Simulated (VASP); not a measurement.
Here is a VASP 6.6.1 calculation.

The input INCAR:

```
SYSTEM = NiSb
ALGO = Normal
EDIFF = 1E-6
ENCUT = 690
GGA = PE
GGA_COMPAT = .FALSE.
ISIF = 2
ISMEAR = -1
ISPIN = 2
LASPH = .TRUE.
LCHARG = .FALSE.
LMAXMIX = 4
LORBIT = 11
LREAL = .FALSE.
LWAVE = .FALSE.
MAGMOM = 0 0 1 1
NBANDS = 45
NELM = 200
NUPDOWN = 2.0
PREC = Accurate
SIGMA = 0.05
```

KPOINTS

```
k-points
0
G
  7 7 5
  0 0 0
```

File POSCAR:

```
NiSb
1.0
    3.9280000000      0.0000000000      0.0000000000
   -1.9640000000      3.4017477861      0.0000000000
    0.0000000000      0.0000000000      5.1200000000
Sb Ni
2 2
Direct
    0.6666666667      0.3333333333      0.7500000000
    0.3333333333      0.6666666667      0.2500000000
    0.0000000000      0.0000000000      0.5000000000
    0.0000000000      0.0000000000      0.0000000000
```

Potentials or basis: VASP PAW PBE potentials, release 64 (Sb_d_GW, Ni_sv_GW).

The run is started by

```bash
$ cat potpaw_PBE.64/Sb_d_GW/POTCAR potpaw_PBE.64/Ni_sv_GW/POTCAR > POTCAR
$ mpirun -np 1 vasp_std > vasp.out
```

Problem. What does it give for the pressure?

Solution. 7.5 GPa.

Stress tensor (GPa, compression positive):
```
8.21 0.00 0.00
0.00 8.21 0.00
0.00 0.00 6.19
```

Caveat: the cell stands under pressure; the total moment is fixed, so each spin has its own Fermi level and the state may be an excited one.

Run time: the PBE single point behind this (4 atoms in its input) took 5.4 min of wall time on one MPI rank of Intel Xeon Platinum 8375C (Ice Lake). The host was shared with other jobs.
